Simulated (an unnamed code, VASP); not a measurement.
# PtS2: VASP beside the unnamed code

```
Pt S
1.0
     3.49369    0.00000    0.00000
    -1.74685    3.02563    0.00000
     0.00000    0.00000    4.54626
Pt S
1 2
Direct
  0.00000 0.00000 0.00000
  0.32373 0.66667 0.25874
  0.67627 0.33333 0.74126
```

Change from the starting cell: mode 4 frozen in at -0.034 Å, equal normal strain along x, y and z -0.0250.

Alike in both runs: task single point; functional PBE; dispersion D3(BJ); k mesh 12 × 12 × 8; occupations gaussian, width 0.03 eV; no spin polarisation.

|  | VASP | unnamed code |
| --- | --- | --- |
| version | VASP 6.6.1 | unnamed code |
| potentials or method | VASP PAW PBE potentials, release 64 (Pt, S) | scalar-relativistic, plane waves, PAW |
| plane-wave cutoff (eV) | 500 | 420 |
| valence electrons in the cell | 22 | 30 |

The unnamed code gave:

* gap on the k mesh at the Fermi level (eV): 0.05
* least direct gap on the mesh (eV): 0.73
* pressure (GPa): 13.7
* traceless stress, the component that is largest in VASP (GPa): -3.73
* rms of the force components (eV/Å): 0.531

Task: Which values does VASP return?

Result: gap on the k mesh at the Fermi level (eV): 0.07; least direct gap on the mesh (eV): 0.74; pressure (GPa): 13.1; traceless stress, the component that is largest in VASP (GPa): -3.53; rms of the force components (eV/Å): 0.508.

Atom by atom the forces differ by 0.025 eV/Å (rms over components). VASP's potentials hold 22 valence electrons a cell and the unnamed code's 30, so a difference there can come from the potentials and not from the codes.

Spin-orbit coupling is off throughout.

Run times:

|  | VASP | unnamed code |
| --- | --- | --- |
| wall time | not given | 9.2 s |
| run on | 1 core | 1 thread |
| processor | virtual AMD Turin | AMD EPYC 9R45 (Zen 5) |
| launch command | `mpirun -np 1 vasp_std > vasp.out` | `dft run input.yaml --threads 1 --pin off --max-ram 2048MiB --backend cpu --events-out ev --progress --plain --runs-dir out` |

Each time is that of a single run on a shared host, so it is rough. A run may also have computed things that aren't shown. The unnamed code was a development build. These times show the scale of the cost.
